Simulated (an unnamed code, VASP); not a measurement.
# One calculation of Sc3C, two programs

```
CELL_PARAMETERS angstrom
-1.90473 1.90473 4.66893
1.90473 -1.90473 4.66893
1.90473 1.90473 -4.66893
ATOMIC_POSITIONS crystal
Sc 0.50000 0.50000 0.00000
Sc 0.25000 0.75000 0.50000
Sc 0.75000 0.25000 0.50000
C 0.00000 0.00000 0.00000
```

Alike in both runs: functional PBE; k mesh 16 × 16 × 16; occupations gaussian, width 0.1 eV; no spin polarisation.

The unnamed code relaxed the structure, and its values are those at the end. VASP's run is a single point on that final structure, the one shown.

```csv
,VASP,unnamed code
version,VASP 6.6.1,unnamed code
potentials or method,"VASP PAW PBE potentials, release 64 (Sc_sv, C)","scalar-relativistic, plane waves, PAW"
plane-wave cutoff (eV),520,420
valence electrons in the cell,37,37
```

|  | VASP | unnamed code | unnamed code less VASP |
| --- | --- | --- | --- |
| gap on the k mesh at the Fermi level (eV) | none | none | - |
| pressure (GPa) | 0.2 | 0.0 | -0.20 |

A gap of «none» marks a metal or a gap that the smearing closes.

How long it took:

- unnamed code: 227 s of wall time on 1 thread of an Arm Neoverse V2, started by `dft run input.yaml --threads 1 --pin off --max-ram 2560MiB --backend cpu --events-out ev --progress --plain --runs-dir out`.

Each run was timed once on a shared host, so it is rough. The unnamed code's time covers its whole relaxation, of 8 steps. The unnamed code was a development build. These times show the scale of the cost.
